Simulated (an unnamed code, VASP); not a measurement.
**Two plane-wave programs on HCl**

```
H Cl
1.0
     0.00000    2.66906    2.66906
     2.66906    0.00000    2.66906
     2.66906    2.66906    0.00000
H Cl
1 1
Direct
  0.00000 0.00000 0.00000
  0.50000 0.50000 0.50000
```

Change from the starting cell: strain -0.025 along x and y, -0.025 along z, atoms carried along.

Alike in both runs: task single point; functional LDA; k mesh 16 × 16 × 16; occupations gaussian, width 0.15 eV; no spin polarisation.

```csv
,VASP,unnamed code
version,VASP 6.6.1,unnamed code
potentials or method,"VASP PAW LDA potentials, release 64 (H, Cl)","scalar-relativistic, plane waves, PAW"
plane-wave cutoff (eV),520,420
valence electrons in the cell,8,8
```

|  | VASP | unnamed code | unnamed code less VASP |
| --- | --- | --- | --- |
| gap on the k mesh at the Fermi level (eV) | none | none | - |
| pressure (GPa) | -12.0 | -11.9 | +0.07 |

LDA's correlation is that of Perdew and Zunger in VASP and of Perdew and Wang (1992) in the unnamed code. A gap of «none» marks a metal or a gap that the smearing closes.
